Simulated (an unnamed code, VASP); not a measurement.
**NaH in VASP and in the unnamed code**

```
Na H
1.0
     0.00000    2.41873    2.41873
     2.41873    0.00000    2.41873
     2.41873    2.41873    0.00000
Na H
1 1
Direct
  0.00000 0.00000 0.00000
  0.50000 0.50000 0.50000
```

Alike in both runs: functional PBE; k mesh 8 × 8 × 8; occupations gaussian, width 0.02 eV; no spin polarisation.

The unnamed code relaxed the structure, and its values are those at the end. VASP's run is a single point on that final structure, the one shown.

|  | VASP | unnamed code |
| --- | --- | --- |
| version | VASP 6.6.1 | unnamed code |
| potentials or method | VASP PAW PBE potentials, release 64 (Na_pv, H) | scalar-relativistic, plane waves, PAW |
| plane-wave cutoff (eV) | 500 | 420 |
| valence electrons in the cell | 8 | 10 |

|  | VASP | unnamed code | unnamed code less VASP |
| --- | --- | --- | --- |
| gap on the k mesh at the Fermi level (eV) | 3.76 | 3.76 | +0.002 |
| least direct gap on the mesh (eV) | 4.61 | 4.61 | +0.005 |
| pressure (GPa) | -0.1 | -0.1 | +0.07 |

The functional is the same, so the differences come from potentials, cutoffs and numerics. VASP's potentials hold 8 valence electrons a cell and the unnamed code's 10, so a difference there can come from the potentials and not from the codes.
